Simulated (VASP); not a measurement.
Here is a VASP 6.6.1 calculation.

INCAR

```
  ALGO = Normal
  EDIFF = 1E-6
  ENCUT = 700
  GGA = CA
  GGA_COMPAT = F
  ISIF = 2
  ISMEAR = -1
  LASPH = T
  LCHARG = T
  LDAU = T
  LDAUJ = 0 0 0
  LDAUL = 2 2 -1
  LDAUPRINT = 1
  LDAUTYPE = 2
  LDAUU = 6 6 0
  LELF = T
  LMAXMIX = 4
  LREAL = F
  LVHAR = T
  LWAVE = F
  NBANDS = 26
  NELM = 200
  PREC = Accurate
  SIGMA = 0.05
```

File KPOINTS:

```
k-points
0
Gamma
  10 10 10
```

Contents of POSCAR:

```
TaWC2
1.0
    1.5718551461      0.9075109917      5.1016196719
   -1.5718551461      0.9075109917      5.1016196719
    0.0000000000     -1.8150219835      5.1016196719
W Ta C
1 1 2
Direct
    0.0000000000      0.0000000000      0.0000000000
    0.5000000000      0.5000000000      0.5000000000
    0.2509330000      0.2509330000      0.2509330000
    0.7490670000      0.7490670000      0.7490670000
```

Potentials or basis: VASP PAW LDA potentials, release 64 (W_sv, Ta_sv_GW, C).

Command:

```console
$ cat potpaw_LDA.64/W_sv/POTCAR potpaw_LDA.64/Ta_sv_GW/POTCAR potpaw_LDA.64/C/POTCAR > POTCAR
$ mpirun -np 1 vasp_std > vasp.out
```

Problem. Predict the pressure.

Solution. -0.5 GPa.

Problem. Estimate the largest force.

Solution. 0.047 eV/Å.

Problem. What does it give for the band gap on the k mesh?

Solution. Zero (an odd number of electrons rules out a gap without spin polarisation).

Forces in eV/Å, atoms in the order of the input:
```
W    0.000  0.000  0.000
Ta   0.000  0.000  0.000
C    0.000  0.000  0.047
C    0.000  0.000 -0.047
```

Caveat: spin-orbit coupling is left out, which moves the levels of the heavy elements; an odd number of electrons without spin polarisation forces a metal; a magnetic or distorted state may lie lower; U without spin polarisation on a metal has little footing; the U is typed as a test and isn't derived for this compound.

Time and hardware: the LDA+U single point behind this (4 atoms in its input) took 14 min (wall time) on one MPI rank of AMD EPYC 7R43 (Zen 3). The host was shared with other jobs, which can slow a run.
